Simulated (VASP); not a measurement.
BAs:

```
CELL_PARAMETERS angstrom
3.11601 0.00000 0.00000
-1.55801 2.69854 0.00000
0.00000 0.00000 3.04107
ATOMIC_POSITIONS crystal
B 0.66667 0.33333 0.50000
As 0.00000 0.00000 0.00000
```

The cell was generated, and may not be a known phase.

| Property | Result |
| --- | --- |
| Program | VASP 6.6.1 |
| Task | relaxation of cell and atoms |
| Functional | PBE |
| Potentials or basis | VASP PAW PBE potentials, release 64 (B, As) |
| Cutoff | 600 eV |
| k mesh | 24 × 24 × 18 |
| Occupations | gaussian, width 0.1 eV |
| Spin | no spin polarisation |

At the start: pressure -0.9 GPa; volume 12.79 Å³/atom.

Problem. Where does the relaxation end?

Solution. Over 8 steps the energy falls by 22.7 meV/atom and the volume is 12.84 Å³/atom (+0.4 %); space group P-6m2 (No. 187, to 0.1 Å) before and after.

Step by step:
```tsv
step	energy change (eV)	largest force (eV/Å)	pressure (GPa)	volume (Å³)
1	0.0000	0.0000	-0.85	25.57
2	-0.0354	0.0000	1.12	25.30
3	-0.0404	0.0000	2.81	25.11
4	-0.0412	0.0000	2.31	25.16
5	-0.0449	0.0000	-0.67	25.85
6	-0.0453	0.0000	0.05	25.67
7	-0.0453	0.0000	0.09	25.66
8	-0.0453	0.0000	0.04	25.67
```

Final structure:
```
B As
1.0
     3.19710    0.00000    0.00000
    -1.59855    2.76877    0.00000
     0.00000    0.00000    2.90001
B As
1 1
Direct
  0.66667 0.33333 0.50000
  0.00000 0.00000 0.00000
```

The PBE cell relaxation behind this (2 atoms in its input) took 12 min of wall time on one MPI rank of virtual AMD Turin. The command was `mpirun -np 1 vasp_std > vasp.out`. The host was shared with other jobs.
